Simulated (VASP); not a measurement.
# SbPbBrO2 (I4mm) in VASP: notebook

SbPbBrO2 is run at these levels: LDA; tasks: single point.

Everything below comes from runs of VASP 6.6.1. Logs are shortened: lines on timing, memory, paths and dates and some standing lists are left out, and cuts for length are marked.

### Step 1. The cell of the first run

The structure is tetragonal, space group I4mm (No. 107). Conventional cell: a = 3.932 Å, b = 3.932 Å, c = 13.003 Å, α = 90.00°, β = 90.00°, γ = 90.00°. Within 2.9 Å of Sb (site symmetry 4mm) lie 4 O at 2.19 Å. Pb (site symmetry 4mm) has 4 O at 2.48 Å and 4 Br at 3.33 Å within 3.4 Å. Br (site symmetry 4mm) has 4 Pb at 3.33 Å and 5 Sb at 3.54 to 4.30 Å and 8 O at 3.72 to 3.88 Å and 4 Br at 3.93 Å within 4.4 Å. O (site symmetry 2mm) has 2 Sb at 2.19 Å and 2 Pb at 2.48 Å and 4 O at 2.78 Å within 2.9 Å.

### Step 2. Single point, LDA

INCAR reads:

```
SYSTEM = SbPbBrO2
  PREC = Accurate
  ENCUT = 520
  EDIFF = 1E-6
  ISMEAR = 0
  SIGMA = 0.05
  LREAL = .False.
  LASPH = .True.
  NELM = 100
  ALGO = Normal
  ISIF = 2
  LWAVE = .False.
  LCHARG = .False.
  NBANDS = 27
```

KPOINTS reads:

```
regular mesh
0
Gamma
  10 10 10
  0 0 0
```

POSCAR reads:

```
SbPbBrO2
1.0
   -1.9659650000      1.9659650000      6.5014280000
    1.9659650000     -1.9659650000      6.5014280000
    1.9659650000      1.9659650000     -6.5014280000
Sb Pb Br O
1 1 1 2
Direct
    0.3289460000      0.3289460000      0.0000000000
    0.6388140000      0.6388140000      0.0000000000
    0.9980070000      0.9980070000      0.0000000000
    0.7550170000      0.2550170000      0.5000000000
    0.2550170000      0.7550170000      0.5000000000
```

Potentials or basis: VASP PAW LDA potentials, release 64 (Sb, Pb_d, Br, O).

Launch:

```sh
$ cat potpaw_LDA.64/Sb/POTCAR potpaw_LDA.64/Pb_d/POTCAR potpaw_LDA.64/Br/POTCAR potpaw_LDA.64/O/POTCAR > POTCAR
$ mpirun -np 1 vasp_std > vasp.out
```

OUTCAR:

```text
SYSTEM = SbPbBrO2
   PREC = Accurate
   ENCUT = 520
   EDIFF = 1E-6
   ISMEAR = 0
   LREAL = .False.
   LASPH = .True.
   NELM = 100
   ISIF = 2

 ion  position               nearest neighbor table
   1  0.329  0.329  0.000-   4 2.19   5 2.19   5 2.19   4 2.19   2 3.72   2 3.72   2 3.72   2 3.72

   2  0.639  0.639  0.000-   4 2.48   5 2.48   5 2.48   4 2.48   3 3.33   3 3.33   3 3.33   3 3.33
                             1 3.72   1 3.72   1 3.72   1 3.72
   3  0.998  0.998  0.000-   2 3.33   2 3.33   2 3.33   2 3.33
   4  0.755  0.255  0.500-   1 2.19   1 2.19   2 2.48   2 2.48
   5  0.255  0.755  0.500-   1 2.19   1 2.19   2 2.48   2 2.48

  LATTYP: Found a body centered tetragonal cell.
 ALAT       =     3.9319300000
 C/A-ratio  =     3.3069907145

  Lattice vectors:

 A1 = (  -1.9659650000,   1.9659650000,   6.5014280000)
 A2 = (   1.9659650000,  -1.9659650000,   6.5014280000)
 A3 = (   1.9659650000,   1.9659650000,  -6.5014280000)

Analysis of symmetry for initial positions (statically):
=====================================================================
 Subroutine PRICEL returns:
 Original cell was already a primitive cell.

 Routine SETGRP: Setting up the symmetry group for a
 body centered tetragonal supercell.

 Subroutine GETGRP returns: Found  8 space group operations
 (whereof  8 operations were pure point group operations)
 out of a pool of 16 trial point group operations.

The static configuration has the point symmetry C_4v.

Analysis of symmetry for dynamics (positions and initial velocities):
=====================================================================
 Subroutine PRICEL returns:
 Original cell was already a primitive cell.

 Routine SETGRP: Setting up the symmetry group for a
 body centered tetragonal supercell.

 Subroutine GETGRP returns: Found  8 space group operations
 (whereof  8 operations were pure point group operations)
 out of a pool of 16 trial point group operations.

The dynamic configuration has the point symmetry C_4v.

 Subroutine INISYM returns: Found  8 space group operations
 (whereof  8 operations are pure point group operations),
 and found     1 'primitive' translations

----------------------------------------------------------------------------------------

                                     Primitive cell

  volume of cell :     100.5126

  direct lattice vectors                    reciprocal lattice vectors
    -1.965965000  1.965965000  6.501428000     0.000000000  0.254328027  0.076906181
     1.965965000 -1.965965000  6.501428000     0.254328027  0.000000000  0.076906181
[... 97 lines left out ...]
   ISIF   =      2    stress and relaxation
   ISYM   =      2    0-nonsym 1-usesym 2-fastsym
   POTIM  = 0.5000    time-step for ionic-motion
   TEBEG  =    0.0;   TEEND  =   0.0 temperature during run
   PSTRESS=    0.0 pullay stress
   NELECT =      38.0000    total number of electrons
   NUPDOWN=      -1.0000    fix difference up-down
   EMIN   =  10.00;   EMAX   =-10.00  energy-range for DOS
   EFERMI =   0.00;   METHOD = LEGACY
   ISMEAR =     0;   SIGMA  =   0.05  broadening in eV -4-tet -1-fermi 0-gaus
   EFERMI_NEDOS =   21; number of points for ismear=-14 and -15
   IALGO  =     38    algorithm
   IMIX   =      4    mixing-type and parameters
     AMIX     =   0.40;   BMIX     =  1.00
     AMIX_MAG =   1.60;   BMIX_MAG =  1.00
  volume/ion in A,a.u.               =      20.10       135.66
  Fermi-wavevector in a.u.,A,eV,Ry     =   1.183757  2.236977 19.065583  1.401281
  Thomas-Fermi vector in A             =   2.319985
   LORBIT       =      0    0 simple, 1 ext, 2 COOP (PROOUT), +10 PAW based schemes
   GGA     = CA    functional components
   LHFCALC =     F    Hartree Fock is set to
   AEXX    =    0.0000 exact exchange contribution
   IVDW    =     0    specifies the selected vdW correction
   LEPSILON=     F    determine dielectric tensor
   LRPA    =     F    only Hartree local field effects (RPA)
 non-spin polarized calculation
 Gauss-broadening in eV      SIGMA  =   0.05
  energy-cutoff  :      520.00
  volume of cell :      100.51
 maximum number of plane-waves:      2745
 NGX is ok and might be reduce to    54

 number of electron      38.0000002 magnetization

 Free energy of the ion-electron system (eV)
  ---------------------------------------------------
  ext. energy  EPLUGINS =         0.00000000
  ---------------------------------------------------
  free energy    TOTEN  =       -28.56639223 eV

  energy without entropy =      -28.56639223  energy(sigma->0) =      -28.56639223

 E-fermi :   4.6211     XC(G=0): -10.2504

 val. band max:        4.3658938650   @ k =  -0.3000   0.3000   0.3000
 cond. band min:       5.6693773039   @ k =   0.5000   0.5000   0.5000
 fundamental gap:      1.3034834389
 Fermi energy:         4.6211098969

 k-point     1 :       0.0000    0.0000    0.0000
  band No.  band energies     occupation
      1     -13.9963      2.00000
      2     -12.3337      2.00000
      3     -11.1717      2.00000
      4     -11.1717      2.00000
      5     -11.1693      2.00000
      6     -11.1682      2.00000
[... 709 lines left out ...]
     26      12.4565      0.00000
     27      13.7639      0.00000

 [... further k-points ...]

------------------------ aborting loop because EDIFF is reached ----------------------------------------

  FORCE on cell =-STRESS in cart. coord.  units (eV):
  Direction    XX          YY          ZZ          XY          YZ          ZX
  --------------------------------------------------------------------------------------
  -------------------------------------------------------------------------------------
  Total       -4.1231709     -4.1231709     -3.2421179      0.0000000     -0.0000000     -0.0000000
  in kB      -65.7236399    -65.7236399    -51.6795917      0.0000000     -0.0000000     -0.0000000
  external PRESSURE =     -61.0422905 kB  Pullay stress =       0.0000000 kB

 VOLUME and BASIS-vectors are now :
 -----------------------------------------------------------------------------
  energy-cutoff  :      520.00
  volume of cell :      100.51
      direct lattice vectors                 reciprocal lattice vectors
    -1.965965000  1.965965000  6.501428000     0.000000000  0.254328027  0.076906181
     1.965965000 -1.965965000  6.501428000     0.254328027  0.000000000  0.076906181
     1.965965000  1.965965000 -6.501428000     0.254328027  0.254328027  0.000000000

 POSITION                                       TOTAL-FORCE (eV/Angst)
 -----------------------------------------------------------------------------------
      0.00000      0.00000      4.27724        -0.000000     -0.000000     -0.589146
      0.00000      0.00000      8.30641         0.000000      0.000000      0.546698
      0.00000      0.00000     12.97694         0.000000      0.000000      0.111973
      0.00000      1.96596      3.31595        -0.000000      0.000000     -0.034763
      1.96596      0.00000      3.31595         0.000000     -0.000000     -0.034763
 -----------------------------------------------------------------------------------
    total drift:                                0.000000      0.000000      0.000108

  FREE ENERGIE OF THE ION-ELECTRON SYSTEM (eV)
  ---------------------------------------------------
  free  energy   TOTEN  =       -28.5663922252 eV

  energy  without entropy=      -28.5663922252  energy(sigma->0) =      -28.56639223
```

Run time: 6.3 min. Hardware: 1 thread of Intel Xeon 6975P-C (Granite Rapids), shared host; peak memory 0.53 GiB.

Results:

- Free energy: -28.5664 eV
- Pressure: -6.1 GPa
- Largest force: 0.589 eV/Å
- Band gap on the k mesh: 1.30 eV (least direct gap 2.09 eV)

Forces in eV/Å, atoms in the order of the input:
```
Sb   0.000  0.000 -0.589
Pb   0.000  0.000  0.547
Br   0.000  0.000  0.112
O    0.000  0.000 -0.035
O    0.000  0.000 -0.035
```

Stress tensor (GPa, compression positive):
```
-6.57  0.00  0.00
 0.00 -6.57  0.00
 0.00  0.00 -5.17
```

Levels at points of the mesh, in eV from the valence-band top:
```tsv
k point	band 15	band 16	band 17	band 18	band 19	band 20	band 21	band 22	band 23	band 24
(0.00, 0.00, 0.00)	-1.76	-1.76	-1.31	-1.31	-0.71	1.62	4.10	5.13	5.13	6.10
(0.50, 0.00, 0.00)	-2.59	-1.71	-1.13	-0.97	-0.11	3.11	4.10	5.00	5.10	5.79
(0.50, 0.50, 0.00)	-2.29	-2.10	-1.78	-1.45	-0.70	2.08	3.74	4.41	4.66	6.02
(0.50, 0.50, 0.50)	-1.75	-1.38	-1.18	-1.18	-0.92	1.30	4.22	4.34	4.34	6.73
```

Caveat: the cell stands under tension; spin-orbit coupling is left out, which moves the levels of the heavy elements.

[end of part 1 of 2]
